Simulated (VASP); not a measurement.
# Ge (Fd-3m) in VASP: single point with PBE

Aim: the single point of Ge with PBE.

Program: VASP 6.6.1. These are calculated values, not measurements. Logs are shortened: lines on timing, memory, paths and dates and some standing lists are left out, and cuts for length are marked.

## 1. The cell of the first run

It takes space group Fd-3m (No. 227, cubic). Conventional cell: a = 5.763 Å, b = 5.763 Å, c = 5.763 Å, α = 90.00°, β = 90.00°, γ = 90.00°. Ge (site symmetry -43m) has 4 Ge at 2.50 Å within 3.3 Å.

## 2. Single point, PBE

Contents of INCAR:

```
PREC = Accurate
ENCUT = 500
EDIFF = 1E-6
ISMEAR = -1
SIGMA = 0.15
LREAL = False
LASPH = True
NELM = 120
ALGO = Normal
ISIF = 2
LWAVE = False
LCHARG = False
GGA = PE
NBANDS = 21
GGA_COMPAT = False
```

Contents of KPOINTS:

```
Automatic mesh
0
Gamma
  20 20 20
```

Contents of POSCAR:

```
Ge
1.0
   -2.0376721920      2.0376721920      2.8817092695
    2.0376721920     -2.0376721920      2.8817092695
    2.0376721920      2.0376721920     -2.8817092695
Ge
2
Direct
    0.2500000000      0.7500000000      0.5000000000
    0.5000000000      0.5000000000      0.0000000000
```

Potentials or basis: VASP PAW PBE potentials, release 64 (Ge_d).

The run is started by

```bash
> cat potpaw_PBE.64/Ge_d/POTCAR > POTCAR
> mpirun -np 1 vasp_std > vasp.out
```

OUTCAR:

```text
PREC = Accurate
   ENCUT = 500
   EDIFF = 1E-6
   ISMEAR = -1
   LREAL = False
   LASPH = True
   NELM = 120
   ISIF = 2
   GGA = PE

 ion  position               nearest neighbor table
   1  0.250  0.750  0.500-   2 2.50   2 2.50   2 2.50   2 2.50
   2  0.500  0.500  0.000-   1 2.50   1 2.50   1 2.50   1 2.50

  LATTYP: Found a face centered cubic cell.
 ALAT       =     5.7634129191

  Lattice vectors:

 A1 = (   2.0376721920,  -2.0376721920,  -2.8817092695)
 A2 = (   2.0376721920,   2.0376721920,  -2.8817092695)
 A3 = (   4.0753443840,  -0.0000000000,   0.0000000000)

Analysis of symmetry for initial positions (statically):
=====================================================================
 Subroutine PRICEL returns:
 Original cell was already a primitive cell.

 Routine SETGRP: Setting up the symmetry group for a
 face centered cubic supercell.

 Subroutine GETGRP returns: Found 48 space group operations
 (whereof 24 operations were pure point group operations)
 out of a pool of 48 trial point group operations.

The static configuration has the point symmetry T_d .
 The point group associated with its full space group is O_h .

Analysis of symmetry for dynamics (positions and initial velocities):
=====================================================================
 Subroutine PRICEL returns:
 Original cell was already a primitive cell.

 Routine SETGRP: Setting up the symmetry group for a
 face centered cubic supercell.

 Subroutine GETGRP returns: Found 48 space group operations
 (whereof 24 operations were pure point group operations)
 out of a pool of 48 trial point group operations.

The dynamic configuration has the point symmetry T_d .
 The point group associated with its full space group is O_h .

 Subroutine INISYM returns: Found 48 space group operations
 (whereof 24 operations are pure point group operations),
 and found     1 'primitive' translations

----------------------------------------------------------------------------------------

                                     Primitive cell

  volume of cell :      47.8607

  direct lattice vectors                    reciprocal lattice vectors
    -2.037672192  2.037672192  2.881709269     0.000000000  0.245378036  0.173508135
     2.037672192 -2.037672192  2.881709269     0.245378036  0.000000000  0.173508135
     2.037672192  2.037672192 -2.881709269     0.245378036  0.245378036  0.000000000

  length of vectors
     4.075348358  4.075348358  4.075348358     0.300525295  0.300525295  0.347016946

  position of ions in fractional coordinates (direct lattice)
     0.250000000  0.750000000  0.500000000
     0.500000000  0.500000000  0.000000000

  ion indices of the primitive-cell ions
   primitive index   ion index
                 1           1
                 2           2

----------------------------------------------------------------------------------------

 KPOINTS: Automatic mesh

Automatic generation of k-mesh.
 Grid dimensions read from file:
 generate k-points for:   20   20   20

 Generating k-lattice:

  Cartesian coordinates                     Fractional coordinates (reciprocal lattice)
     0.000000000  0.012268902  0.008675407     0.050000000 -0.000000000  0.000000000
     0.012268902  0.000000000  0.008675407    -0.000000000  0.050000000  0.000000000
     0.012268902  0.012268902  0.000000000     0.000000000  0.000000000  0.050000000

  Length of vectors
     0.015026265  0.015026265  0.017350847

  Shift w.r.t. Gamma in fractional coordinates (k-lattice)
     0.000000000  0.000000000  0.000000000

 Subroutine IBZKPT returns following result:
 ===========================================

 Found    256 irreducible k-points:

 Following reciprocal coordinates:
            Coordinates               Weight
  0.000000  0.000000  0.000000      1.000000
  0.050000  0.000000 -0.000000      8.000000
  0.100000 -0.000000  0.000000      8.000000
  0.150000 -0.000000  0.000000      8.000000
  0.200000 -0.000000  0.000000      8.000000
  0.250000  0.000000  0.000000      8.000000
[... 16 lines left out ...]
 -0.400000  0.050000  0.000000     24.000000
 -0.350000  0.050000  0.000000     24.000000
 [... further k-points ...]
   k-points           NKPTS =    256   k-points in BZ     NKDIM =    256   number of bands    NBANDS=     21
   number of dos      NEDOS =    301   number of ions     NIONS =      2
   total plane-waves  NPLWV =  27000
   dimension x,y,z NGX =    30 NGY =   30 NGZ =   30
   dimension x,y,z NGXF=    60 NGYF=   60 NGZF=   60
   ions per type =               2
   NGX,Y,Z   is equivalent  to a cutoff of  12.24, 12.24, 12.24 a.u.
   NGXF,Y,Z  is equivalent  to a cutoff of  24.48, 24.48, 24.48 a.u.
 SYSTEM =  unknown system
   PREC   = accura    normal or accurate (medium, high low for compatibility)
   ISTART =      0    job   : 0-new  1-cont  2-samecut
   ICHARG =      2    charge: 1-file 2-atom 10-const
   ISPIN  =      1    spin polarized calculation?
   LNONCOLLINEAR =      F non collinear calculations
   LSORBIT =      F    spin-orbit coupling
   LASPH  =      T    aspherical Exc in radial PAW
   ENCUT  =  500.0 eV  36.75 Ry    6.06 a.u.   7.43  7.43  7.43*2*pi/ulx,y,z
   NELM   =    120;   NELMIN=  2; NELMDL= -5     # of ELM steps
   EDIFF  = 0.1E-05   stopping-criterion for ELM
   LREAL  =      F    real-space projection
   EDIFFG = 0.1E-04   stopping-criterion for IOM
   NSW    =      0    number of steps for IOM
   IBRION =     -1    ionic relax: 0-MD 1-quasi-New 2-CG
   NFREE  =      0    steps in history (QN), initial steepest desc. (CG)
   ISIF   =      2    stress and relaxation
   ISYM   =      2    0-nonsym 1-usesym 2-fastsym
   POTIM  = 0.5000    time-step for ionic-motion
   TEBEG  =    0.0;   TEEND  =   0.0 temperature during run
   PSTRESS=    0.0 pullay stress
   NELECT =      28.0000    total number of electrons
   NUPDOWN=      -1.0000    fix difference up-down
   EMIN   =  10.00;   EMAX   =-10.00  energy-range for DOS
   EFERMI =   0.00;   METHOD = LEGACY
   ISMEAR =    -1;   SIGMA  =   0.15  broadening in eV -4-tet -1-fermi 0-gaus
   EFERMI_NEDOS =   21; number of points for ismear=-14 and -15
   IALGO  =     38    algorithm
   IMIX   =      4    mixing-type and parameters
     AMIX     =   0.40;   BMIX     =  1.00
     AMIX_MAG =   1.60;   BMIX_MAG =  1.00
  volume/ion in A,a.u.               =      23.93       161.49
  Fermi-wavevector in a.u.,A,eV,Ry     =   1.369203  2.587419 25.507079  1.874717
  Thomas-Fermi vector in A             =   2.495099
   LORBIT       =      0    0 simple, 1 ext, 2 COOP (PROOUT), +10 PAW based schemes
   GGA     = PE    functional components
   LHFCALC =     F    Hartree Fock is set to
   AEXX    =    0.0000 exact exchange contribution
   IVDW    =     0    specifies the selected vdW correction
   LEPSILON=     F    determine dielectric tensor
   LRPA    =     F    only Hartree local field effects (RPA)
 non-spin polarized calculation
  energy-cutoff  :      500.00
  volume of cell :       47.86
 maximum number of plane-waves:      1243
 NGX is ok and might be reduce to    30

 number of electron      27.9999979 magnetization

 Free energy of the ion-electron system (eV)
  ---------------------------------------------------
  ext. energy  EPLUGINS =         0.00000000
  ---------------------------------------------------
  free energy    TOTEN  =        -9.03971001 eV

  energy without entropy =       -9.03149905  energy(sigma->0) =       -9.03560453

 E-fermi :   4.5309     XC(G=0):  -9.6659

 val. band max:        4.5065489677   @ k =   0.4500   0.0000   0.0000
 cond. band min:       4.5670240115   @ k =   0.4000   0.0000   0.0000
 fundamental gap:      0.0604750438
 Fermi energy:         4.5308656185

 k-point     1 :       0.0000    0.0000    0.0000
  band No.  band energies     occupation
      1     -20.2800      2.00000
      2     -20.2800      2.00000
      3     -20.2800      2.00000
      4     -20.2479      2.00000
      5     -20.2479      2.00000
      6     -20.0655      2.00000
[... 13 lines left out ...]
     20      13.8013      0.00000
     21      13.8013      0.00000

 k-point     2 :       0.0500    0.0000   -0.0000
  band No.  band energies     occupation
      1     -20.2814      2.00000
      2     -20.2814      2.00000
      3     -20.2796      2.00000
      4     -20.2460      2.00000
      5     -20.2459      2.00000
      6     -20.0686      2.00000
[... 13 lines left out ...]
     20      13.5510      0.00000
     21      13.5511      0.00000

 k-point     3 :       0.1000   -0.0000    0.0000
  band No.  band energies     occupation
      1     -20.2849      2.00000
      2     -20.2848      2.00000
      3     -20.2785      2.00000
      4     -20.2412      2.00000
      5     -20.2411      2.00000
      6     -20.0740      2.00000
[... 13 lines left out ...]
     20      13.1406      0.00000
     21      13.1406      0.00000

 k-point     4 :       0.1500   -0.0000    0.0000
  band No.  band energies     occupation
      1     -20.2888      2.00000
      2     -20.2888      2.00000
      3     -20.2768      2.00000
      4     -20.2351      2.00000
      5     -20.2351      2.00000
      6     -20.0795      2.00000
[... 13 lines left out ...]
     20      12.8158      0.00000
     21      12.8158      0.00000

 k-point     5 :       0.2000   -0.0000    0.0000
  band No.  band energies     occupation
      1     -20.2925      2.00000
      2     -20.2925      2.00000
      3     -20.2747      2.00000
      4     -20.2290      2.00000
      5     -20.2290      2.00000
      6     -20.0847      2.00000
[... 13 lines left out ...]
     20      12.6575      0.00000
     21      12.6575      0.00000

 k-point     6 :       0.2500    0.0000    0.0000
  band No.  band energies     occupation
      1     -20.2956      2.00000
      2     -20.2956      2.00000
      3     -20.2723      2.00000
      4     -20.2235      2.00000
      5     -20.2234      2.00000
      6     -20.0891      2.00000
[... 13 lines left out ...]
     20      12.7115      0.00000
     21      12.7115      0.00000

 k-point     7 :       0.3000   -0.0000    0.0000
  band No.  band energies     occupation
      1     -20.2979      2.00000
      2     -20.2979      2.00000
      3     -20.2698      2.00000
      4     -20.2189      2.00000
      5     -20.2189      2.00000
      6     -20.0925      2.00000
[... 13 lines left out ...]
     20      12.9950      0.00000
     21      12.9950      0.00000
[... 291 lines left out ...]
      1     -20.3032      2.00000
      2     -20.3021      2.00000
      3     -20.2615      2.00000
      4     -20.2115      2.00000
      5     -20.2095      2.00000
      6     -20.0997      2.00000
[... 13 lines left out ...]
     20      14.7308      0.00000
     21      14.9982      0.00000

 k-point    21 :       0.5000    0.0500    0.0000
  band No.  band energies     occupation
      1     -20.3037      2.00000
      2     -20.3017      2.00000
      3     -20.2615      2.00000
      4     -20.2105      2.00000
      5     -20.2102      2.00000
      6     -20.0994      2.00000
[... 13 lines left out ...]
     20      14.8749      0.00000
     21      15.3970      0.00000

 k-point    22 :      -0.4500    0.0500    0.0000
  band No.  band energies     occupation
      1     -20.3037      2.00000
      2     -20.3008      2.00000
      3     -20.2625      2.00000
      4     -20.2123      2.00000
      5     -20.2097      2.00000
      6     -20.1012      2.00000
[... 13 lines left out ...]
     20      14.5911      0.00000
     21      15.1115      0.00000

 k-point    23 :      -0.4000    0.0500    0.0000
  band No.  band energies     occupation
      1     -20.3031      2.00000
      2     -20.2997      2.00000
      3     -20.2645      2.00000
      4     -20.2148      2.00000
      5     -20.2102      2.00000
      6     -20.1022      2.00000
[... 13 lines left out ...]
     20      13.7797      0.00000
     21      14.4184      0.00000

 k-point    24 :      -0.3500    0.0500    0.0000
  band No.  band energies     occupation
      1     -20.3019      2.00000
      2     -20.2981      2.00000
      3     -20.2671      2.00000
      4     -20.2181      2.00000
      5     -20.2121      2.00000
      6     -20.1018      2.00000
[... 13 lines left out ...]
     20      13.1161      0.00000
     21      13.8035      0.00000

 [... further k-points ...]

------------------------ aborting loop because EDIFF is reached ----------------------------------------

  FORCE on cell =-STRESS in cart. coord.  units (eV):
  Direction    XX          YY          ZZ          XY          YZ          ZX
  --------------------------------------------------------------------------------------
  -------------------------------------------------------------------------------------
  Total       -0.0486103     -0.0486103     -0.0486105      0.0000000     -0.0000000      0.0000000
  in kB       -1.6272714     -1.6272714     -1.6272778      0.0000000     -0.0000000      0.0000000
  external PRESSURE =      -1.6272736 kB  Pullay stress =       0.0000000 kB

 VOLUME and BASIS-vectors are now :
 -----------------------------------------------------------------------------
  energy-cutoff  :      500.00
  volume of cell :       47.86
      direct lattice vectors                 reciprocal lattice vectors
    -2.037672192  2.037672192  2.881709269     0.000000000  0.245378036  0.173508135
     2.037672192 -2.037672192  2.881709269     0.245378036  0.000000000  0.173508135
     2.037672192  2.037672192 -2.881709269     0.245378036  0.245378036  0.000000000

 POSITION                                       TOTAL-FORCE (eV/Angst)
 -----------------------------------------------------------------------------------
      2.03767      0.00000      1.44085         0.000000     -0.000000      0.000000
      0.00000      0.00000      2.88171        -0.000000      0.000000     -0.000000
 -----------------------------------------------------------------------------------
    total drift:                                0.000000     -0.000000      0.000000

  FREE ENERGIE OF THE ION-ELECTRON SYSTEM (eV)
  ---------------------------------------------------
  free  energy   TOTEN  =        -9.0397100053 eV

  energy  without entropy=       -9.0314990454  energy(sigma->0) =       -9.03560453
```

Wall time 4 min (1 thread of Intel Xeon (Emerald Rapids), shared host); peak memory 0.31 GiB.

Results:

* Free energy: -9.0397 eV
* Pressure: -0.2 GPa
* Band gap on the k mesh: zero (filled and empty bands touch)

Caveat: semilocal functionals underestimate gaps, and a narrow one can read as zero.

The gap in the log of VASP goes by the Fermi energy; the results here count the filled bands.